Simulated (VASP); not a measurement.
# Fe in VASP: single point with PBE

Aim: the single point of Fe with PBE.

All numbers are computed with VASP 6.6.1; they aren't measurements. Logs are shortened: lines on timing, memory, paths and dates and some standing lists are left out, and cuts for length are marked.

## (1) The cell of the first run

The cell holds a slab with vacuum, 3 atoms: a = 2.831 Å, b = 2.831 Å, c = 18.831 Å, α = 90.00°, β = 90.00°, γ = 90.00°.

## (2) Single point, PBE, collinear spin, ferromagnetic start

INCAR reads:

```
SYSTEM = Fe
PREC     = Accurate       ! precision mode
ENCUT    = 520            ! plane-wave cutoff, eV
EDIFF    = 1E-6           ! SCF threshold, eV
ISMEAR   = -1             ! smearing method
SIGMA    = 0.1            ! smearing width, eV
LREAL    = .False.        ! projectors in reciprocal space
LASPH    = .True.         ! aspherical terms in the spheres
NELM     = 150            ! most SCF steps
ALGO     = Normal         ! electronic algorithm
ISIF     = 2              ! what is computed and relaxed
LWAVE    = .False.        ! write WAVECAR
LCHARG   = .False.        ! write CHGCAR
ISPIN    = 2              ! spin polarisation
MAGMOM   = 2.5 2.5 2.5    ! initial moments
LORBIT   = 11             ! projections on sites
LMAXMIX  = 4              ! l up to which the mixer works
LDIPOL   = .True.       
IDIPOL   = 3            
DIPOL    = 0.5 0.5 0.500
GGA      = PE             ! functional
NBANDS   = 23             ! bands
```

KPOINTS reads:

```
regular mesh
0
Gamma
  14 14 1
  0 0 0
```

POSCAR reads:

```
Fe
1.0
    2.8313533356      0.0000000000      0.0000000000
    0.0000000000      2.8313533356      0.0000000000
    0.0000000000      0.0000000000     18.8314000000
Fe
3
Direct
    0.0000000000      0.0000000000      0.4251791201
    0.5000000000      0.5000000000      0.4999999480
    0.0000000000      0.0000000000      0.5748209320
```

Potentials or basis: VASP PAW PBE potentials, release 64 (Fe).

Started as:

```console
$ cat potpaw_PBE.64/Fe/POTCAR > POTCAR
$ mpirun -np 1 vasp_std > vasp.out
```

OUTCAR:

```text
SYSTEM = Fe
   PREC = Accurate
   ENCUT = 520
   EDIFF = 1E-6
   ISMEAR = -1
   LREAL = .False.
   LASPH = .True.
   NELM = 150
   ISIF = 2
   ISPIN = 2
   LORBIT = 11
   GGA = PE

 ion  position               nearest neighbor table
   1  0.000  0.000  0.425-   2 2.45   2 2.45   2 2.45   2 2.45   3 2.82
   2  0.500  0.500  0.500-   1 2.45   1 2.45   1 2.45   1 2.45   3 2.45   3 2.45   3 2.45   3 2.45

   3  0.000  0.000  0.575-   2 2.45   2 2.45   2 2.45   2 2.45   1 2.82

  LATTYP: Found a simple tetragonal cell.
 ALAT       =     2.8313533356
 C/A-ratio  =     6.6510243576

  Lattice vectors:

 A1 = (   2.8313533356,   0.0000000000,   0.0000000000)
 A2 = (   0.0000000000,   2.8313533356,   0.0000000000)
 A3 = (   0.0000000000,   0.0000000000,  18.8314000000)

Analysis of symmetry for initial positions (statically):
=====================================================================
 Subroutine PRICEL returns:
 Original cell was already a primitive cell.

 Routine SETGRP: Setting up the symmetry group for a
 simple tetragonal supercell.

 Subroutine GETGRP returns: Found 16 space group operations
 (whereof 16 operations were pure point group operations)
 out of a pool of 16 trial point group operations.

The static configuration has the point symmetry D_4h.

Analysis of symmetry for dynamics (positions and initial velocities):
=====================================================================
 Subroutine PRICEL returns:
 Original cell was already a primitive cell.

 Routine SETGRP: Setting up the symmetry group for a
 simple tetragonal supercell.

 Subroutine GETGRP returns: Found 16 space group operations
 (whereof 16 operations were pure point group operations)
 out of a pool of 16 trial point group operations.

The dynamic configuration has the point symmetry D_4h.

Analysis of structural, dynamic, and magnetic symmetry:
=====================================================================
 Subroutine PRICEL returns:
 Original cell was already a primitive cell.

 Routine SETGRP: Setting up the symmetry group for a
 simple tetragonal supercell.

 Subroutine GETGRP returns: Found 16 space group operations
 (whereof 16 operations were pure point group operations)
 out of a pool of 16 trial point group operations.

The overall configuration has the point symmetry D_4h.

 Subroutine INISYM returns: Found 16 space group operations
 (whereof 16 operations are pure point group operations),
 and found     1 'primitive' translations

----------------------------------------------------------------------------------------

                                     Primitive cell

  volume of cell :     150.9631

  direct lattice vectors                    reciprocal lattice vectors
     2.831353336  0.000000000  0.000000000     0.353187992  0.000000000  0.000000000
     0.000000000  2.831353336  0.000000000     0.000000000  0.353187992  0.000000000
     0.000000000  0.000000000 18.831400000     0.000000000  0.000000000  0.053102796

  length of vectors
     2.831353336  2.831353336 18.831400000     0.353187992  0.353187992  0.053102796

  position of ions in fractional coordinates (direct lattice)
     0.000000000  0.000000000  0.425179120
     0.500000000  0.500000000  0.499999948
     0.000000000  0.000000000  0.574820932

  ion indices of the primitive-cell ions
   primitive index   ion index
                 1           1
                 2           2
                 3           3

----------------------------------------------------------------------------------------

 KPOINTS: regular mesh

Automatic generation of k-mesh.
 Grid dimensions read from file:
 generate k-points for:   14   14    1

 Generating k-lattice:

  Cartesian coordinates                     Fractional coordinates (reciprocal lattice)
     0.025227714  0.000000000  0.000000000     0.071428571  0.000000000  0.000000000
     0.000000000  0.025227714  0.000000000     0.000000000  0.071428571  0.000000000
     0.000000000  0.000000000  0.053102796     0.000000000  0.000000000  1.000000000

  Length of vectors
     0.025227714  0.025227714  0.053102796

  Shift w.r.t. Gamma in fractional coordinates (k-lattice)
     0.000000000  0.000000000  0.000000000

 Subroutine IBZKPT returns following result:
 ===========================================

 Found     36 irreducible k-points:

 Following reciprocal coordinates:
            Coordinates               Weight
  0.000000  0.000000  0.000000      1.000000
  0.071429  0.000000  0.000000      4.000000
  0.142857  0.000000  0.000000      4.000000
  0.214286  0.000000  0.000000      4.000000
  0.285714  0.000000  0.000000      4.000000
  0.357143  0.000000  0.000000      4.000000
[... 16 lines left out ...]
  0.285714  0.214286  0.000000      8.000000
  0.357143  0.214286  0.000000      8.000000
 [... further k-points ...]
   k-points           NKPTS =     36   k-points in BZ     NKDIM =     36   number of bands    NBANDS=     23
   number of dos      NEDOS =    301   number of ions     NIONS =      3
   total plane-waves  NPLWV =  80640
   dimension x,y,z NGX =    24 NGY =   24 NGZ =  140
   dimension x,y,z NGXF=    48 NGYF=   48 NGZF=  280
   ions per type =               3
   NGX,Y,Z   is equivalent  to a cutoff of  14.09, 14.09, 12.36 a.u.
   NGXF,Y,Z  is equivalent  to a cutoff of  28.18, 28.18, 24.72 a.u.
 SYSTEM =  Fe
   PREC   = accura    normal or accurate (medium, high low for compatibility)
   ISTART =      0    job   : 0-new  1-cont  2-samecut
   ICHARG =      2    charge: 1-file 2-atom 10-const
   ISPIN  =      2    spin polarized calculation?
   LNONCOLLINEAR =      F non collinear calculations
   LSORBIT =      F    spin-orbit coupling
   LASPH  =      T    aspherical Exc in radial PAW
   ENCUT  =  520.0 eV  38.22 Ry    6.18 a.u.   5.26  5.26 35.01*2*pi/ulx,y,z
   NELM   =    150;   NELMIN=  2; NELMDL= -5     # of ELM steps
   EDIFF  = 0.1E-05   stopping-criterion for ELM
   LREAL  =      F    real-space projection
   EDIFFG = 0.1E-04   stopping-criterion for IOM
   NSW    =      0    number of steps for IOM
   IBRION =     -1    ionic relax: 0-MD 1-quasi-New 2-CG
   NFREE  =      0    steps in history (QN), initial steepest desc. (CG)
   ISIF   =      2    stress and relaxation
   ISYM   =      2    0-nonsym 1-usesym 2-fastsym
   POTIM  = 0.5000    time-step for ionic-motion
   TEBEG  =    0.0;   TEEND  =   0.0 temperature during run
   PSTRESS=    0.0 pullay stress
   NELECT =      24.0000    total number of electrons
   NUPDOWN=      -1.0000    fix difference up-down
   EMIN   =  10.00;   EMAX   =-10.00  energy-range for DOS
   EFERMI =   0.00;   METHOD = LEGACY
   ISMEAR =    -1;   SIGMA  =   0.10  broadening in eV -4-tet -1-fermi 0-gaus
   EFERMI_NEDOS =   21; number of points for ismear=-14 and -15
   IALGO  =     38    algorithm
   IMIX   =      4    mixing-type and parameters
     AMIX     =   0.40;   BMIX     =  1.00
     AMIX_MAG =   1.60;   BMIX_MAG =  1.00
  volume/ion in A,a.u.               =      50.32       339.58
  Fermi-wavevector in a.u.,A,eV,Ry     =   0.886860  1.675922 10.701260  0.786520
  Thomas-Fermi vector in A             =   2.008082
   LORBIT       =     11    0 simple, 1 ext, 2 COOP (PROOUT), +10 PAW based schemes
   GGA     = PE    functional components
   LHFCALC =     F    Hartree Fock is set to
   AEXX    =    0.0000 exact exchange contribution
   IVDW    =     0    specifies the selected vdW correction
   LEPSILON=     F    determine dielectric tensor
   LRPA    =     F    only Hartree local field effects (RPA)
 spin polarized calculation
  energy-cutoff  :      520.00
  volume of cell :      150.96
 maximum number of plane-waves:      4104
 NGX is ok and might be reduce to    24
   NGX = 11   NGY = 11   NGZ = 71

 dipolmoment           0.000000      0.000000     -0.000000 electrons x Angstroem

 number of electron      24.0000008 magnetization       8.3743648

 dipolmoment           0.000000      0.000000      0.000000 electrons x Angstroem

 Free energy of the ion-electron system (eV)
  ---------------------------------------------------
  ext. energy  EPLUGINS =         0.00000000
  ---------------------------------------------------
  free energy    TOTEN  =       -22.30444581 eV

  energy without entropy =      -22.18239874  energy(sigma->0) =      -22.24342228

 E-fermi :  -1.4289     XC(G=0):  -4.1241

 val. band max:       -1.4335708913   @ k =   0.3571   0.2143   0.0000
 cond. band min:      -1.4282257182   @ k =   0.1429   0.0714   0.0000
 fundamental gap:      0.0053451731
 Fermi energy:        -1.4288572904

 spin component 1

 k-point     1 :       0.0000    0.0000    0.0000
  band No.  band energies     occupation
      1      -8.8390      1.00000
      2      -6.2578      1.00000
      3      -6.0000      1.00000
      4      -5.9760      1.00000
      5      -4.7885      1.00000
      6      -4.0213      1.00000
[... 613 lines left out ...]
     22       5.4151      0.00000
     23       6.6576      0.00000

 [... further k-points ...]

 spin component 2

 k-point     1 :       0.0000    0.0000    0.0000
  band No.  band energies     occupation
      1      -8.5478      1.00000
      2      -5.5127      1.00000
      3      -4.1666      1.00000
      4      -3.9266      1.00000
      5      -2.2777      0.99979
      6      -1.6692      0.91708
[... 613 lines left out ...]
     22       5.9185      0.00000
     23       6.8814      0.00000

 [... further k-points ...]

------------------------ aborting loop because EDIFF is reached ----------------------------------------

 vacuum level on the upper side and lower side of the slab       (xc-potential included)        -0.001        -0.001

  FORCE on cell =-STRESS in cart. coord.  units (eV):
  Direction    XX          YY          ZZ          XY          YZ          ZX
  --------------------------------------------------------------------------------------
  -------------------------------------------------------------------------------------
  Total       -2.1394365     -2.1394365     -0.0557608      0.0000000      0.0000000      0.0000000
  in kB      -22.7059267    -22.7059267     -0.5917922      0.0000000      0.0000000      0.0000000
  external PRESSURE =     -15.3345485 kB  Pullay stress =       0.0000000 kB

 VOLUME and BASIS-vectors are now :
 -----------------------------------------------------------------------------
  energy-cutoff  :      520.00
  volume of cell :      150.96
      direct lattice vectors                 reciprocal lattice vectors
     2.831353336  0.000000000  0.000000000     0.353187992  0.000000000  0.000000000
     0.000000000  2.831353336  0.000000000     0.000000000  0.353187992  0.000000000
     0.000000000  0.000000000 18.831400000     0.000000000  0.000000000  0.053102796

 POSITION                                       TOTAL-FORCE (eV/Angst)
 -----------------------------------------------------------------------------------
      0.00000      0.00000      8.00672         0.000000      0.000000      0.018174
      1.41568      1.41568      9.41570        -0.000000      0.000000      0.000000
      0.00000      0.00000     10.82468        -0.000000      0.000000     -0.018174
 -----------------------------------------------------------------------------------
    total drift:                               -0.000000      0.000000      0.000083

  FREE ENERGIE OF THE ION-ELECTRON SYSTEM (eV)
  ---------------------------------------------------
  free  energy   TOTEN  =       -22.3044458150 eV

  energy  without entropy=      -22.1823987403  energy(sigma->0) =      -22.24342228

 vacuum level on the upper side and lower side of the slab         2.391         2.391

 total charge

# of ion       s       p       d       tot
------------------------------------------
    1        0.453   0.331   6.152   6.936
    2        0.482   0.509   6.290   7.282
    3        0.453   0.331   6.152   6.936
--------------------------------------------------
tot          1.387   1.172  18.594  21.154

 magnetization (x)

# of ion       s       p       d       tot
------------------------------------------
    1        0.011  -0.003   2.916   2.924
    2       -0.023  -0.046   2.360   2.291
    3        0.011  -0.003   2.916   2.924
--------------------------------------------------
tot         -0.002  -0.052   8.192   8.138
```

Wall time 5.3 min (1 thread of Oxide Virtual Turin-like, shared host); peak memory 0.38 GiB.

Results:

| Quantity | Value |
| --- | --- |
| Free energy | -22.3044 eV |
| Largest force | 0.018 eV/Å |
| Net moment | 8.37 μB per cell |
| Site moments | Fe +2.92, +2.29 (each value once) μB |
| Valence electrons inside the program's atomic spheres | Fe 6.94, 7.28 (each value once) |

Forces on the atoms (eV/Å):
```
Fe   0.000  0.000  0.018
Fe   0.000  0.000  0.000
Fe   0.000  0.000 -0.018
```
